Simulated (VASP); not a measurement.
Here is a VASP 6.6.1 calculation.

INCAR

```
SYSTEM = HfN
PREC = Accurate ; ENCUT = 520
EDIFF = 1E-6 ; ISMEAR = -1
SIGMA = 0.08 ; LREAL = .FALSE.
LASPH = .TRUE. ; NELM = 60
ALGO = Normal ; ISIF = 2
LWAVE = .FALSE. ; LCHARG = .TRUE.
LDIPOL = .TRUE. ; IDIPOL = 3
DIPOL = 0.5 0.5 0.500 ; GGA = CA
LELF = .TRUE. ; LVHAR = .TRUE.
LVACPOTAV = .TRUE. ; NBANDS = 32
```

The input KPOINTS:

```
regular mesh
0
G
  13 13 1
  0 0 0
```

The input POSCAR:

```
HfN
1.0
    3.1594338975      0.0000000000      0.0000000000
    0.0000000000      3.1594338975      0.0000000000
    0.0000000000      0.0000000000     20.4681000000
Hf N
3 3
Direct
    0.2500000000      0.2500000000      0.3908517579
    0.7500000000      0.7500000000      0.5000000000
    0.2500000000      0.2500000000      0.6091482421
    0.7500000000      0.7500000000      0.3908517579
    0.2500000000      0.2500000000      0.5000000000
    0.7500000000      0.7500000000      0.6091482421
```

Potentials or basis: VASP PAW LDA potentials, release 64 (Hf_pv, N).

The run is started by

```bash
$ cat potpaw_LDA.64/Hf_pv/POTCAR potpaw_LDA.64/N/POTCAR > POTCAR
$ mpirun -np 1 vasp_std > vasp.out
```

(1) What does it give for the band gap on the k mesh?

(2) What does it give for the largest force?

Answers

(1) zero (an odd number of electrons rules out a gap without spin polarisation).

(2) 1.538 eV/Å.

Caveat: spin-orbit coupling is left out, which moves the levels of the heavy elements.

Cost: the LDA single point behind this (6 atoms in its input) took 4.5 min on one MPI rank of Intel Xeon Platinum 8488C (Sapphire Rapids). The host was shared with other jobs.
